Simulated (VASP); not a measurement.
# Bi2Te5 (P-62m) in VASP: further runs

Runs on Bi2Te5. Level: PBE. Tasks: single point, relaxation of cell and atoms.

Program: VASP 6.6.1. These are calculated values, not measurements. Logs are shortened: lines on timing, memory, paths and dates and some standing lists are left out, and cuts for length are marked.

## 1. The cell of the first run

Symmetry: P-62m, No. 189, hexagonal system. The conventional cell has a = 5.602 Å, b = 5.602 Å, c = 8.595 Å, α = 90.00°, β = 90.00°, γ = 120.00°. Within 4.3 Å of Bi (site symmetry -6) lie 3 Bi at 3.23 Å and 6 Te at 3.55 Å. Within 4.0 Å of Te (site symmetry m2m) lie 8 Te at 3.04 to 3.67 Å. Te (site symmetry 3m) has 4 Te at 2.94 to 3.53 Å and 6 Bi at 3.55 Å within 3.9 Å.

The cell was generated, and may not be a known phase.

## 2. Single point, PBE

INCAR

```
PREC = Accurate ; ENCUT = 520
EDIFF = 1E-6 ; ISMEAR = 0
SIGMA = 0.2 ; LREAL = False
LASPH = True ; NELM = 100
ALGO = Normal ; ISIF = 2
LWAVE = False ; LCHARG = False
GGA = PE ; NBANDS = 39
```

KPOINTS

```
regular mesh
0
Gamma
  3 3 2
```

POSCAR

```
Bi2Te5
1.0
    5.6015829415     -0.0000000025      0.0000000000
   -2.8007914686      4.8511131300      0.0000000000
    0.0000000000      0.0000000000      8.5947056248
Bi Te
2 5
Direct
    0.3333333333      0.6666666667      0.5000000000
    0.6666666667      0.3333333333      0.5000000000
    0.3781727181      0.0000000000      0.0000000000
    0.0000000000      0.3781727181      0.0000000000
    0.6218272819      0.6218272819      0.0000000000
    0.0000000000      0.0000000000      0.6711504046
    0.0000000000      0.0000000000      0.3288495954
```

Potentials or basis: VASP PAW PBE potentials, release 64 (Bi_d, Te).

Command:

```
cat potpaw_PBE.64/Bi_d/POTCAR potpaw_PBE.64/Te/POTCAR > POTCAR
mpirun -np 1 vasp_std > vasp.out
```

OUTCAR:

```text
PREC = Accurate
   ENCUT = 520
   EDIFF = 1E-6
   ISMEAR = 0
   LREAL = False
   LASPH = True
   NELM = 100
   ISIF = 2
   GGA = PE

 ion  position               nearest neighbor table
   1  0.333  0.667  0.500-   2 3.23   2 3.23   2 3.23   7 3.55   6 3.55   7 3.55   6 3.55   7 3.55
                             6 3.55
   2  0.667  0.333  0.500-   1 3.23   1 3.23   1 3.23   7 3.55   6 3.55   6 3.55   7 3.55   6 3.55
                             7 3.55
   3  0.378  0.000  0.000-   4 3.04   4 3.04   5 3.04   5 3.04   7 3.53   6 3.53   5 3.67   4 3.67

   4  0.000  0.378  0.000-   3 3.04   5 3.04   3 3.04   5 3.04   7 3.53   6 3.53   5 3.67   3 3.67

   5  0.622  0.622  0.000-   4 3.04   4 3.04   3 3.04   3 3.04   6 3.53   7 3.53   3 3.67   4 3.67

   6  0.000  0.000  0.671-   7 2.94   5 3.53   3 3.53   4 3.53   1 3.55   2 3.55   2 3.55   1 3.55
                             2 3.55   1 3.55
   7  0.000  0.000  0.329-   6 2.94   5 3.53   3 3.53   4 3.53   1 3.55   2 3.55   2 3.55   1 3.55
                             2 3.55   1 3.55

  LATTYP: Found a hexagonal cell.
 ALAT       =     5.6015829415
 C/A-ratio  =     1.5343351539

  Lattice vectors:

 A1 = (   5.6015829415,  -0.0000000025,   0.0000000000)
 A2 = (  -2.8007914686,   4.8511131300,   0.0000000000)
 A3 = (   0.0000000000,   0.0000000000,   8.5947056248)

Analysis of symmetry for initial positions (statically):
=====================================================================
 Subroutine PRICEL returns:
 Original cell was already a primitive cell.

 Routine SETGRP: Setting up the symmetry group for a
 hexagonal supercell.

 Subroutine GETGRP returns: Found 12 space group operations
 (whereof 12 operations were pure point group operations)
 out of a pool of 24 trial point group operations.

The static configuration has the point symmetry D_3h.

Analysis of symmetry for dynamics (positions and initial velocities):
=====================================================================
 Subroutine PRICEL returns:
 Original cell was already a primitive cell.

 Routine SETGRP: Setting up the symmetry group for a
 hexagonal supercell.

 Subroutine GETGRP returns: Found 12 space group operations
 (whereof 12 operations were pure point group operations)
 out of a pool of 24 trial point group operations.

The dynamic configuration has the point symmetry D_3h.

 Subroutine INISYM returns: Found 12 space group operations
 (whereof 12 operations are pure point group operations),
 and found     1 'primitive' translations

----------------------------------------------------------------------------------------

                                     Primitive cell

  volume of cell :     233.5518

  direct lattice vectors                    reciprocal lattice vectors
     5.601582942 -0.000000003  0.000000000     0.178520966  0.103069128  0.000000000
    -2.800791469  4.851113130  0.000000000     0.000000000  0.206138256  0.000000000
     0.000000000  0.000000000  8.594705625     0.000000000  0.000000000  0.116350698

  length of vectors
     5.601582942  5.601582942  8.594705625     0.206138256  0.206138256  0.116350698

  position of ions in fractional coordinates (direct lattice)
     0.333333333  0.666666667  0.500000000
     0.666666667  0.333333333  0.500000000
     0.378172718  0.000000000  0.000000000
     1.000000000  0.378172718  0.000000000
     0.621827282  0.621827282  0.000000000
     0.000000000  0.000000000  0.671150405
     0.000000000  0.000000000  0.328849595

  ion indices of the primitive-cell ions
   primitive index   ion index
                 1           1
                 2           2
                 3           3
                 4           4
                 5           5
                 6           6
                 7           7

----------------------------------------------------------------------------------------

 KPOINTS: regular mesh

Automatic generation of k-mesh.
 Grid dimensions read from file:
 generate k-points for:    3    3    2

 Generating k-lattice:

  Cartesian coordinates                     Fractional coordinates (reciprocal lattice)
     0.059506989  0.034356376  0.000000000     0.333333333 -0.000000000  0.000000000
     0.000000000  0.068712752  0.000000000     0.000000000  0.333333333  0.000000000
     0.000000000  0.000000000  0.058175349     0.000000000  0.000000000  0.500000000

  Length of vectors
     0.068712752  0.068712752  0.058175349

  Shift w.r.t. Gamma in fractional coordinates (k-lattice)
     0.000000000  0.000000000  0.000000000

 Subroutine IBZKPT returns following result:
 ===========================================

 Found      6 irreducible k-points:

 Following reciprocal coordinates:
            Coordinates               Weight
  0.000000  0.000000  0.000000      1.000000
  0.333333  0.000000  0.000000      6.000000
  0.333333  0.333333  0.000000      2.000000
  0.000000  0.000000  0.500000      1.000000
  0.333333  0.000000  0.500000      6.000000
  0.333333  0.333333  0.500000      2.000000
   k-points           NKPTS =      6   k-points in BZ     NKDIM =      6   number of bands    NBANDS=     39
   number of dos      NEDOS =    301   number of ions     NIONS =      7
   total plane-waves  NPLWV = 112896
   dimension x,y,z NGX =    42 NGY =   42 NGZ =   64
   dimension x,y,z NGXF=    84 NGYF=   84 NGZF=  128
   ions per type =               2   5
   NGX,Y,Z   is equivalent  to a cutoff of  12.46, 12.46, 12.38 a.u.
   NGXF,Y,Z  is equivalent  to a cutoff of  24.93, 24.93, 24.76 a.u.
 SYSTEM =  unknown system
   PREC   = accura    normal or accurate (medium, high low for compatibility)
   ISTART =      0    job   : 0-new  1-cont  2-samecut
   ICHARG =      2    charge: 1-file 2-atom 10-const
   ISPIN  =      1    spin polarized calculation?
   LNONCOLLINEAR =      F non collinear calculations
   LSORBIT =      F    spin-orbit coupling
   LASPH  =      T    aspherical Exc in radial PAW
   ENCUT  =  520.0 eV  38.22 Ry    6.18 a.u.  10.42 10.42 15.98*2*pi/ulx,y,z
   NELM   =    100;   NELMIN=  2; NELMDL= -5     # of ELM steps
   EDIFF  = 0.1E-05   stopping-criterion for ELM
   LREAL  =      F    real-space projection
   EDIFFG = 0.1E-04   stopping-criterion for IOM
   NSW    =      0    number of steps for IOM
   IBRION =     -1    ionic relax: 0-MD 1-quasi-New 2-CG
   NFREE  =      0    steps in history (QN), initial steepest desc. (CG)
   ISIF   =      2    stress and relaxation
   ISYM   =      2    0-nonsym 1-usesym 2-fastsym
   POTIM  = 0.5000    time-step for ionic-motion
   TEBEG  =    0.0;   TEEND  =   0.0 temperature during run
   PSTRESS=    0.0 pullay stress
   NELECT =      60.0000    total number of electrons
   NUPDOWN=      -1.0000    fix difference up-down
   EMIN   =  10.00;   EMAX   =-10.00  energy-range for DOS
   EFERMI =   0.00;   METHOD = LEGACY
   ISMEAR =     0;   SIGMA  =   0.20  broadening in eV -4-tet -1-fermi 0-gaus
   EFERMI_NEDOS =   21; number of points for ismear=-14 and -15
   IALGO  =     38    algorithm
   IMIX   =      4    mixing-type and parameters
     AMIX     =   0.40;   BMIX     =  1.00
     AMIX_MAG =   1.60;   BMIX_MAG =  1.00
  volume/ion in A,a.u.               =      33.36       225.16
  Fermi-wavevector in a.u.,A,eV,Ry     =   1.040713  1.966662 14.736238  1.083083
  Thomas-Fermi vector in A             =   2.175301
   LORBIT       =      0    0 simple, 1 ext, 2 COOP (PROOUT), +10 PAW based schemes
   GGA     = PE    functional components
   LHFCALC =     F    Hartree Fock is set to
   AEXX    =    0.0000 exact exchange contribution
   IVDW    =     0    specifies the selected vdW correction
   LEPSILON=     F    determine dielectric tensor
   LRPA    =     F    only Hartree local field effects (RPA)
 non-spin polarized calculation
 Gauss-broadening in eV      SIGMA  =   0.20
  energy-cutoff  :      520.00
  volume of cell :      233.55
 maximum number of plane-waves:      6368
 NGX is ok and might be reduce to    42

 number of electron      59.9999994 magnetization

 Free energy of the ion-electron system (eV)
  ---------------------------------------------------
  ext. energy  EPLUGINS =         0.00000000
  ---------------------------------------------------
  free energy    TOTEN  =       -21.66294740 eV

  energy without entropy =      -21.56190026  energy(sigma->0) =      -21.61242383

 E-fermi :   6.2638     XC(G=0):  -9.3800

 val. band max:        6.2019758026   @ k =   0.3333   0.0000   0.5000
 cond. band min:       6.3577994460   @ k =   0.0000   0.0000   0.0000
 fundamental gap:      0.1558236433
 Fermi energy:         6.2638390107

 k-point     1 :       0.0000    0.0000    0.0000
  band No.  band energies     occupation
      1     -16.8056      2.00000
      2     -16.7835      2.00000
      3     -16.7835      2.00000
      4     -16.7595      2.00000
      5     -16.7595      2.00000
      6     -16.6946      2.00000
[... 31 lines left out ...]
     38      10.4346      0.00000
     39      10.5981      0.00000

 k-point     2 :       0.3333    0.0000    0.0000
  band No.  band energies     occupation
      1     -16.8273      2.00000
      2     -16.8229      2.00000
      3     -16.7959      2.00000
      4     -16.7637      2.00000
      5     -16.7490      2.00000
      6     -16.7060      2.00000
[... 31 lines left out ...]
     38       9.2241      0.00000
     39      10.6685      0.00000

 k-point     3 :       0.3333    0.3333    0.0000
  band No.  band energies     occupation
      1     -16.8582      2.00000
      2     -16.8056      2.00000
      3     -16.8056      2.00000
      4     -16.7683      2.00000
      5     -16.7274      2.00000
      6     -16.7274      2.00000
[... 31 lines left out ...]
     38      10.3852      0.00000
     39      11.1258      0.00000

 k-point     4 :       0.0000    0.0000    0.5000
  band No.  band energies     occupation
      1     -16.8056      2.00000
      2     -16.7836      2.00000
      3     -16.7836      2.00000
      4     -16.7595      2.00000
      5     -16.7595      2.00000
      6     -16.6946      2.00000
[... 31 lines left out ...]
     38      10.3808      0.00000
     39      11.1468      0.00000

 k-point     5 :       0.3333    0.0000    0.5000
  band No.  band energies     occupation
      1     -16.8274      2.00000
      2     -16.8229      2.00000
      3     -16.7959      2.00000
      4     -16.7637      2.00000
      5     -16.7490      2.00000
      6     -16.7060      2.00000
[... 31 lines left out ...]
     38       9.1977      0.00000
     39      10.9244      0.00000

 k-point     6 :       0.3333    0.3333    0.5000
  band No.  band energies     occupation
      1     -16.8582      2.00000
      2     -16.8056      2.00000
      3     -16.8056      2.00000
      4     -16.7682      2.00000
      5     -16.7274      2.00000
      6     -16.7274      2.00000
[... 31 lines left out ...]
     38      10.3698      0.00000
     39      11.7865      0.00000

------------------------ aborting loop because EDIFF is reached ----------------------------------------

  FORCE on cell =-STRESS in cart. coord.  units (eV):
  Direction    XX          YY          ZZ          XY          YZ          ZX
  --------------------------------------------------------------------------------------
  -------------------------------------------------------------------------------------
  Total       -0.2185037     -0.2185037      0.2075633      0.0000000      0.0000000     -0.0000000
  in kB       -1.4989465     -1.4989465      1.4238952      0.0000000      0.0000000     -0.0000000
  external PRESSURE =      -0.5246659 kB  Pullay stress =       0.0000000 kB

 VOLUME and BASIS-vectors are now :
 -----------------------------------------------------------------------------
  energy-cutoff  :      520.00
  volume of cell :      233.55
      direct lattice vectors                 reciprocal lattice vectors
     5.601582942 -0.000000003  0.000000000     0.178520966  0.103069128  0.000000000
    -2.800791469  4.851113130  0.000000000     0.000000000  0.206138256  0.000000000
     0.000000000  0.000000000  8.594705625     0.000000000  0.000000000  0.116350698

 POSITION                                       TOTAL-FORCE (eV/Angst)
 -----------------------------------------------------------------------------------
      0.00000      3.23408      4.29735        -0.000000     -0.000000      0.000000
      2.80079      1.61704      4.29735        -0.000000     -0.000000      0.000000
      2.11837     -0.00000      0.00000         0.043376     -0.000000      0.000000
     -1.05918      1.83456      0.00000        -0.021688      0.037565      0.000000
      1.74161      3.01655      0.00000        -0.021688     -0.037565      0.000000
      0.00000      0.00000      5.76834        -0.000000     -0.000000      0.002634
      0.00000      0.00000      2.82637        -0.000000     -0.000000     -0.002634
 -----------------------------------------------------------------------------------
    total drift:                               -0.000000     -0.000000     -0.000000

  FREE ENERGIE OF THE ION-ELECTRON SYSTEM (eV)
  ---------------------------------------------------
  free  energy   TOTEN  =       -21.6629473951 eV

  energy  without entropy=      -21.5619002613  energy(sigma->0) =      -21.61242383
```

It took 77 s on 1 thread of Intel Xeon Platinum 8259CL at 2.50GHz (Skylake/Cascade Lake), shared host; peak memory 0.33 GiB.

What came out:

```yaml
Free_energy: -21.6629 eV
Pressure: -0.1 GPa
Largest_force: 0.043 eV/Å
Band_gap_on_the_k_mesh: zero (bands 30 and 31 overlap by 1.39 eV)
```

Forces in eV/Å, atoms in the order of the input:
```
Bi   0.000  0.000  0.000
Bi   0.000  0.000  0.000
Te   0.043  0.000  0.000
Te  -0.022  0.038  0.000
Te  -0.022 -0.038  0.000
Te   0.000  0.000  0.003
Te   0.000  0.000 -0.003
```

Caveat: the k points lie up to 0.43 Å⁻¹ apart, too coarse for converged energies and pressures of a metal; spin-orbit coupling is left out, which moves the levels of the heavy elements.

## 3. Relaxation of cell and atoms, PBE

This run uses another cell than the first one, of 40.53 Å³/atom.

INCAR

```
ALGO = Normal ; EDIFF = 1E-6
EDIFFG = -0.08 ; ENCUT = 600
GGA = PE ; IBRION = 2
ISIF = 3 ; ISMEAR = 0
LASPH = T ; LCHARG = F
LREAL = F ; LWAVE = F
NELM = 60 ; NSW = 36
PREC = Accurate ; SIGMA = 0.2
```

KPOINTS

```
k-points
0
Gamma
  3 3 2
```

POSCAR

```
Bi2Te5
1.0
    6.4871207300      0.0000000000      0.0000000000
   -3.2435603600      5.6180113500      0.0000000000
    0.0000000000      0.0000000000      7.7847949800
Bi Te
2 5
Direct
    0.3333333300      0.6666666700      0.5000000000
    0.6666666700      0.3333333300      0.5000000000
    0.4455389100      0.0000000000      0.0000000000
    0.0000000000      0.4455389100      0.0000000000
    0.5544610900      0.5544610900      0.0000000000
    0.0000000000      0.0000000000      0.6944679300
    0.0000000000      0.0000000000      0.3055320700
```

Potentials or basis: VASP PAW PBE potentials, release 64 (Bi_d, Te).

Command:

```
cat potpaw_PBE.64/Bi_d/POTCAR potpaw_PBE.64/Te/POTCAR > POTCAR
mpirun -np 1 vasp_std > vasp.out
```

Wall time 33 min (1 thread of Intel Xeon Platinum 8259CL at 2.50GHz (Skylake/Cascade Lake), shared host); peak memory 0.51 GiB.

The run converged. Its results:

| Quantity | Value |
| --- | --- |
| Free energy | -21.6638 eV |
| Relaxed volume | 33.45 Å³/atom |
| Relaxed cell | a = 5.601 Å, b = 5.601 Å, c = 8.619 Å, α = 90.00°, β = 90.00°, γ = 120.00° |
| Space group after relaxing (to 0.1 Å) | P-62m (No. 189) |
| Energy gained by relaxing | 348.3 meV/atom |
| Ionic steps | 21 |
| Pressure after relaxing | -0.1 GPa |
| Largest force after relaxing | 0.043 eV/Å |
| Band gap on the k mesh | zero (bands 30 and 31 overlap by 1.39 eV) |

Forces in eV/Å, atoms in the order of the input:
```
Bi   0.000  0.000  0.000
Bi   0.000  0.000  0.000
Te  -0.015  0.000  0.000
Te   0.008 -0.013  0.000
Te   0.008  0.013  0.000
Te   0.000  0.000 -0.043
Te   0.000  0.000  0.043
```

Step by step:
| step | energy change (eV) | largest force (eV/Å) | pressure (GPa) | volume (Å³) |
| --- | --- | --- | --- | --- |
| 1 | 0.0000 | 1.0207 | -5.70 | 283.71 |
| 2 | -1.3579 | 0.5298 | -0.08 | 228.50 |
| 3 | -1.3602 | 0.5403 | 0.26 | 226.76 |
| 4 | -1.5117 | 0.5633 | 0.53 | 225.50 |
| 5 | -1.8676 | 0.7553 | 2.16 | 220.80 |
| 6 | -0.7676 | 1.6237 | 10.92 | 207.59 |
| 7 | -1.8650 | 0.8940 | 3.00 | 219.20 |
| 8 | -1.9358 | 0.8699 | 2.63 | 221.31 |
| 9 | -2.0967 | 0.8756 | 1.57 | 227.57 |
| 10 | -2.2045 | 0.5120 | 0.09 | 239.86 |
| 11 | -2.2095 | 0.6296 | 0.37 | 237.03 |
| 12 | -2.2693 | 0.5055 | -0.15 | 238.12 |
| 13 | -2.3415 | 0.4857 | -1.34 | 241.03 |
| 14 | -2.3917 | 0.3875 | -0.78 | 236.57 |
| 15 | -2.4157 | 0.1883 | 0.02 | 231.24 |
| 16 | -2.4244 | 0.1604 | 0.16 | 231.16 |
| 17 | -2.4301 | 0.1193 | 0.39 | 231.01 |
| 18 | -2.4360 | 0.1014 | 0.01 | 233.34 |
| 19 | -2.4366 | 0.0949 | -0.12 | 234.26 |
| 20 | -2.4367 | 0.0920 | -0.13 | 234.43 |
| 21 | -2.4379 | 0.0434 | -0.07 | 234.16 |

Final structure:
```xyz
7
Lattice="5.6010 0.0000 0.0000 -2.8005 4.8506 0.0000 0.0000 0.0000 8.6189" Properties=species:S:1:pos:R:3 pbc="T T T"
Bi    0.0000    3.2337    4.3094
Bi    2.8005    1.6169    4.3094
Te    2.1275    0.0000    0.0000
Te   -1.0638    1.8425    0.0000
Te    1.7367    3.0081    0.0000
Te    0.0000    0.0000    5.7881
Te    0.0000    0.0000    2.8307
```

Levels at points of the mesh, in eV from the Fermi level:
```
           k point  band 27  band 28  band 29  band 30  band 31  band 32  band 33  band 34
(0.00, 0.00, 0.00)    -1.85    -1.85    -1.61    -1.22     0.08     0.08     0.96     1.73
(0.00, 0.00, 0.50)    -1.76    -1.26    -1.08    -1.08    -0.32    -0.32     1.13     1.68
```

Caveat: the k points lie up to 0.43 Å⁻¹ apart in the final cell, too coarse for converged energies and pressures of a metal; the volume moved by over 15 % at a fixed basis, so the end points are rough; spin-orbit coupling is left out, which moves the levels of the heavy elements; the relaxation stopped at a loose force limit of 0.08 eV/Å, so its end isn't a converged minimum.

The gap in the log of VASP goes by the Fermi energy; the results here count the filled bands.